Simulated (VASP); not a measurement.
# Al in VASP: notebook

Runs on Al. Level: PBE. Tasks: relaxation of shape and atoms at fixed volume.

Program: VASP 6.6.1. These are calculated values, not measurements. Logs are shortened: lines on timing, memory, paths and dates and some standing lists are left out, and cuts for length are marked.

### Step 1. The cell of the first run

The typed cell holds 1 atom: a = 2.829 Å, b = 2.829 Å, c = 2.829 Å, α = 120.01°, β = 120.00°, γ = 89.99°.

### Step 2. Relaxation of shape and atoms at fixed volume, PBE (16.00 Å³/atom)

INCAR reads:

```
PREC = Accurate ; ENCUT = 600
EDIFF = 1E-6 ; ISMEAR = 0
SIGMA = 0.1 ; LREAL = False
LASPH = True ; NELM = 100
ALGO = Fast ; ISIF = 4
LWAVE = False ; LCHARG = False
GGA = PE ; IBRION = 2
NSW = 50 ; EDIFFG = -0.01
```

KPOINTS reads:

```
Automatic mesh
0
Gamma
  26 26 26
```

POSCAR reads:

```
Al
1.0
   -1.4140534182      1.4142519848      2.0002585851
    1.4140534182     -1.4142519848      2.0002585851
    1.4140534182      1.4142519848     -2.0002585851
Al
1
Direct
    0.5000000000      0.5000000000      0.0000000000
```

Potentials or basis: VASP PAW PBE potentials, release 64 (Al).

Run with:

```sh
> cat potpaw_PBE.64/Al/POTCAR > POTCAR
> mpirun -np 1 vasp_std > vasp.out
```

OUTCAR:

```text
PREC = Accurate
   ENCUT = 600
   EDIFF = 1E-6
   ISMEAR = 0
   LREAL = False
   LASPH = True
   NELM = 100
   ISIF = 4
   GGA = PE
   IBRION = 2
   NSW = 50
   EDIFFG = -0.01

 ion  position               nearest neighbor table
   1  0.500  0.500  0.000-

  LATTYP: Found a body centered orthorhombic cell.
 ALAT       =     2.8281068364
 B/A-ratio  =     1.0001404237
 C/A-ratio  =     1.4145565927

  Lattice vectors:

 A1 = (  -1.4140534182,   1.4142519848,   2.0002585851)
 A2 = (   1.4140534182,  -1.4142519848,   2.0002585851)
 A3 = (   1.4140534182,   1.4142519848,  -2.0002585851)

Analysis of symmetry for initial positions (statically):
=====================================================================
 Subroutine PRICEL returns:
 Original cell was already a primitive cell.

 Routine SETGRP: Setting up the symmetry group for a
 body centered orthorhombic supercell.

 Subroutine GETGRP returns: Found  8 space group operations
 (whereof  8 operations were pure point group operations)
 out of a pool of  8 trial point group operations.

The static configuration has the point symmetry D_2h.

Analysis of symmetry for dynamics (positions and initial velocities):
=====================================================================
 Subroutine PRICEL returns:
 Original cell was already a primitive cell.

 Routine SETGRP: Setting up the symmetry group for a
 body centered orthorhombic supercell.

 Subroutine GETGRP returns: Found  8 space group operations
 (whereof  8 operations were pure point group operations)
 out of a pool of  8 trial point group operations.

The dynamic configuration has the point symmetry D_2h.

 Subroutine INISYM returns: Found  8 space group operations
 (whereof  8 operations are pure point group operations),
 and found     1 'primitive' translations

----------------------------------------------------------------------------------------

                                     Primitive cell

  volume of cell :      16.0007

  direct lattice vectors                    reciprocal lattice vectors
[... 74 lines left out ...]
   NGXF,Y,Z  is equivalent  to a cutoff of  28.21, 28.21, 28.21 a.u.
 SYSTEM =  unknown system
   PREC   = accura    normal or accurate (medium, high low for compatibility)
   ISTART =      0    job   : 0-new  1-cont  2-samecut
   ICHARG =      2    charge: 1-file 2-atom 10-const
   ISPIN  =      1    spin polarized calculation?
   LNONCOLLINEAR =      F non collinear calculations
   LSORBIT =      F    spin-orbit coupling
   LASPH  =      T    aspherical Exc in radial PAW
   ENCUT  =  600.0 eV  44.10 Ry    6.64 a.u.   5.65  5.65  5.65*2*pi/ulx,y,z
   NELM   =    100;   NELMIN=  2; NELMDL= -5     # of ELM steps
   EDIFF  = 0.1E-05   stopping-criterion for ELM
   LREAL  =      F    real-space projection
   EDIFFG = -.1E-01   stopping-criterion for IOM
   NSW    =     50    number of steps for IOM
   IBRION =      2    ionic relax: 0-MD 1-quasi-New 2-CG
   NFREE  =      1    steps in history (QN), initial steepest desc. (CG)
   ISIF   =      4    stress and relaxation
   ISYM   =      2    0-nonsym 1-usesym 2-fastsym
   POTIM  = 0.5000    time-step for ionic-motion
   TEBEG  =    0.0;   TEEND  =   0.0 temperature during run
   PSTRESS=    0.0 pullay stress
   NELECT =       3.0000    total number of electrons
   NUPDOWN=      -1.0000    fix difference up-down
   EMIN   =  10.00;   EMAX   =-10.00  energy-range for DOS
   EFERMI =   0.00;   METHOD = LEGACY
   ISMEAR =     0;   SIGMA  =   0.10  broadening in eV -4-tet -1-fermi 0-gaus
   EFERMI_NEDOS =   21; number of points for ismear=-14 and -15
   IALGO  =     68    algorithm
   IMIX   =      4    mixing-type and parameters
     AMIX     =   0.40;   BMIX     =  1.00
     AMIX_MAG =   1.60;   BMIX_MAG =  1.00
  volume/ion in A,a.u.               =      16.00       107.98
  Fermi-wavevector in a.u.,A,eV,Ry     =   0.936992  1.770657 11.945278  0.877953
  Thomas-Fermi vector in A             =   2.064057
   LORBIT       =      0    0 simple, 1 ext, 2 COOP (PROOUT), +10 PAW based schemes
   GGA     = PE    functional components
   LHFCALC =     F    Hartree Fock is set to
   AEXX    =    0.0000 exact exchange contribution
   IVDW    =     0    specifies the selected vdW correction
   LEPSILON=     F    determine dielectric tensor
   LRPA    =     F    only Hartree local field effects (RPA)
 conjugate gradient relaxation of ions
 non-spin polarized calculation
 RMM-DIIS sequential band-by-band and
 Gauss-broadening in eV      SIGMA  =   0.10
  energy-cutoff  :      600.00
  volume of cell :       16.00
 maximum number of plane-waves:       548
   NGX = 11   NGY = 11   NGZ = 11

 number of electron       3.0000000 magnetization

 Free energy of the ion-electron system (eV)
  ---------------------------------------------------
  ext. energy  EPLUGINS =         0.00000000
  ---------------------------------------------------
  free energy    TOTEN  =        -3.74451750 eV

  energy without entropy =       -3.74259145  energy(sigma->0) =       -3.74355448

 E-fermi :   8.3385     XC(G=0): -10.3082

 val. band max:        8.3337818023   @ k =   0.5000  -0.4231   0.1154
 cond. band min:       8.3583287232   @ k =   0.5000   0.5000   0.2692
 fundamental gap:      0.0245469208
 Fermi energy:         8.3385438569

 k-point     1 :       0.0000    0.0000    0.0000
  band No.  band energies     occupation
      1      -3.0240      2.00000
      2      21.1139      0.00000
      3      21.1142      0.00000
      4      21.1184      0.00000
      5      22.8419      0.00000
[... 177 lines left out ...]
 k-point    24 :       0.3462    0.0385    0.0000
  band No.  band energies     occupation
      1       0.5422      2.00000
      2       7.9998      2.00000
      3      18.2338      0.00000
      4      20.1835      0.00000
      5      20.7960      0.00000

 [... further k-points ...]
[... 5 lines left out ...]
  --------------------------------------------------------------------------------------
  -------------------------------------------------------------------------------------
  Total        0.2501621      0.2488035      0.2486839     -0.0000000      0.0000000      0.0000000
  in kB       25.0491660     24.9131313     24.9011537     -0.0000000      0.0000000      0.0000000
  external PRESSURE =      24.9544837 kB  Pullay stress =       0.0000000 kB

 VOLUME and BASIS-vectors are now :
 -----------------------------------------------------------------------------
  energy-cutoff  :      600.00
  volume of cell :       16.00
      direct lattice vectors                 reciprocal lattice vectors
    -1.414053418  1.414251985  2.000258585     0.000000000  0.353543785  0.249967681
     1.414053418 -1.414251985  2.000258585     0.353593431  0.000000000  0.249967681
     1.414053418  1.414251985 -2.000258585     0.353593431  0.353543785  0.000000000

 POSITION                                       TOTAL-FORCE (eV/Angst)
 -----------------------------------------------------------------------------------
      0.00000      0.00000      2.00026        -0.000000      0.000000      0.000000
 -----------------------------------------------------------------------------------
    total drift:                                0.000000     -0.000000      0.000000

  FREE ENERGIE OF THE ION-ELECTRON SYSTEM (eV)
  ---------------------------------------------------
  free  energy   TOTEN  =        -3.7445175034 eV

  energy  without entropy=       -3.7425914509  energy(sigma->0) =       -3.74355448

 reached required accuracy - stopping structural energy minimisation
```

OSZICAR:

```text
N       E                     dE             d eps       ncg     rms          rms(c)
DAV:   1    -0.937765199880E+00   -0.93777E+00   -0.10521E+03 24950   0.424E+02
DAV:   2    -0.374486779235E+01   -0.28071E+01   -0.25925E+01 32255   0.330E+01
DAV:   3    -0.376744721746E+01   -0.22579E-01   -0.21640E-01 33320   0.384E+00
DAV:   4    -0.376752726896E+01   -0.80051E-04   -0.80012E-04 32960   0.196E-01
DAV:   5    -0.376752772460E+01   -0.45563E-06   -0.45587E-06 33300   0.134E-02    0.136E+00
RMM:   6    -0.375422536693E+01    0.13302E-01   -0.11727E-03 24710   0.294E-01    0.796E-01
RMM:   7    -0.374450330821E+01    0.97221E-02   -0.37933E-03 24710   0.506E-01    0.126E-01
RMM:   8    -0.374451591088E+01   -0.12603E-04   -0.14043E-04 24710   0.122E-01    0.234E-02
RMM:   9    -0.374451767593E+01   -0.17650E-05   -0.23725E-05 24710   0.469E-02    0.119E-02
RMM:  10    -0.374451750338E+01    0.17254E-06   -0.57161E-06 24692   0.243E-02
   1 F= -.37445175E+01 E0= -.37435545E+01  d E =-.374452E+01
```

It took 93 s on 1 thread of Intel Xeon 8481C, shared host; peak memory 0.37 GiB.

Results:

- Free energy: -3.7445 eV
- Pressure after relaxing: 2.5 GPa
- Band gap on the k mesh: zero (an odd number of electrons rules out a gap without spin polarisation)

Final structure:
```yaml
crystal:
  lattice:
    - [-1.41405, 1.41425, 2.00026]
    - [1.41405, -1.41425, 2.00026]
    - [1.41405, 1.41425, -2.00026]
  atoms:
    - { symbol: Al, position: [0.50000, 0.50000, 0.00000] }
```

### Step 3. Relaxation of shape and atoms at fixed volume, PBE (16.99 Å³/atom)

This run uses another cell than the first one, of 16.99 Å³/atom.

INCAR reads:

```
SYSTEM = Al
  ALGO = Fast
  EDIFF = 1E-7
  EDIFFG = -0.01
  ENCUT = 600
  GGA = PE
  IBRION = 2
  ISIF = 4
  ISMEAR = 0
  LASPH = .True.
  LCHARG = .False.
  LREAL = .False.
  LWAVE = .False.
  NELM = 60
  NSW = 50
  PREC = Accurate
  SIGMA = 0.1
```

KPOINTS reads:

```
k-points
0
Gamma
  26 26 26
  0 0 0
```

POSCAR reads:

```
Al
1.0
   -1.4426278525      1.4428304316      2.0406787396
    1.4426278525     -1.4428304316      2.0406787396
    1.4426278525      1.4428304316     -2.0406787396
Al
1
Direct
    0.5000000000      0.5000000000      0.0000000000
```

Potentials or basis: VASP PAW PBE potentials, release 64 (Al).

Run with:

```sh
> cat potpaw_PBE.64/Al/POTCAR > POTCAR
> mpirun -np 1 vasp_std > vasp.out
```

Run time: 1.8 min. Hardware: 1 thread of Intel Xeon 8481C, shared host; peak memory 0.39 GiB.

It converged, with:

```
Free energy             : -3.7447 eV
Pressure after relaxing : -2.2 GPa
Band gap on the k mesh  : zero (an odd number of electrons rules out a gap without spin polarisation)
```

Final structure:
```
Al
1.0
    -1.44263    1.44283    2.04068
     1.44263   -1.44283    2.04068
     1.44263    1.44283   -2.04068
Al
1
Direct
  0.50000 0.50000 0.00000
```

Levels at points of the mesh, in eV from the Fermi level:
| k point | band 1 | band 2 | band 3 | band 4 | band 5 |
| --- | --- | --- | --- | --- | --- |
| (0.00, 0.00, 0.00) | -10.94 | 12.45 | 12.45 | 12.45 | 13.72 |
| (0.50, 0.00, 0.00) | -4.49 | -4.35 | 11.09 | 11.10 | 11.32 |
| (0.00, 0.50, 0.00) | -4.49 | -4.35 | 11.09 | 11.09 | 11.32 |
| (0.50, 0.50, 0.00) | -2.86 | -1.61 | 5.24 | 5.45 | 5.45 |
| (0.50, 0.50, 0.50) | -2.87 | -1.61 | 5.24 | 5.45 | 5.45 |

The gap in the log of VASP goes by the Fermi energy; the results here count the filled bands.